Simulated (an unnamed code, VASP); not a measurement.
**One calculation of TaN, two programs**

Contents of INCAR:

```
  PREC = Accurate
  ENCUT = 700
  EDIFF = 1E-6
  ISMEAR = 0
  SIGMA = 0.15
  LREAL = False
  LASPH = True
  NELM = 120
  ALGO = Normal
  ISIF = 2
  LWAVE = False
  LCHARG = False
  GGA = PE
  NBANDS = 16
  GGA_COMPAT = False
```

KPOINTS

```
Automatic mesh
0
Gamma
  20 20 20
```

Contents of POSCAR:

```
TaN
1.0
   -0.2567597797      2.0577815040      2.0577815040
    2.0577815040     -0.2567597797      2.0577815040
    2.0577815040      2.0577815040     -0.2567597797
Ta N
1 1
Direct
    0.5000000000      0.5000000000      0.5000000000
    0.0000000000      0.0000000000      0.0000000000
```

Input for the unnamed code:

```yaml
crystal:
  lattice:
    - [-0.2567597797, 2.057781504, 2.057781504]
    - [2.057781504, -0.2567597797, 2.057781504]
    - [2.057781504, 2.057781504, -0.2567597797]
  atoms:
    - { symbol: Ta, position: [0.5, 0.5, 0.5] }
    - { symbol: "N", position: [0.0, 0.0, 0.0] }
basis:
  ecutwfc: 520.0
kpoints:
  mp_grid: { grid: [20, 20, 20] }
hamiltonian:
  xc: pbe
  pseudopotentials: { kind: paw, paw: { folder: soft_1 } }
scf:
  occupations: { method: gaussian, width: 0.15 }
output:
  forces: true
  stress: true
  eigenvalues: true
```

Alike in both runs: task single point; functional PBE; k mesh 20 × 20 × 20; occupations gaussian, width 0.15 eV; no spin polarisation.

```csv
,VASP,unnamed code
version,VASP 6.6.1,unnamed code
potentials or method,"VASP PAW PBE potentials, release 64 (Ta_sv_GW, N)","scalar-relativistic, plane waves, PAW"
plane-wave cutoff (eV),700,520
valence electrons in the cell,18,18
```

VASP gave:

* gap on the k mesh at the Fermi level (eV): none
* pressure (GPa): 15.7
* traceless stress, the component that is largest in VASP (GPa): 10.91

Which values does the unnamed code return?

gap on the k mesh at the Fermi level (eV): none; pressure (GPa): 15.4; traceless stress, the component that is largest in VASP (GPa): 10.99.

A gap of «none» marks a metal or a gap that the smearing closes. The functional is the same, so the differences come from potentials, cutoffs and numerics.

Neither program's run includes spin-orbit coupling.

Time and hardware:

|  | unnamed code | VASP |
| --- | --- | --- |
| wall time | 23 s | not given |
| run on | 1 thread | 1 core |
| processor | Arm Neoverse N1 | Intel Xeon Platinum 8375C (Ice Lake) |
| launch command | `dft run input.yaml --threads 1 --pin off --max-ram 2048MiB --backend cpu --events-out ev --progress --plain --runs-dir out` | `mpirun -np 1 vasp_std > vasp.out` |

Each time is that of a single run on a host shared with other jobs, which can slow it. A run may also have computed things that aren't shown. The unnamed code was a development build. These times show the scale of the cost.
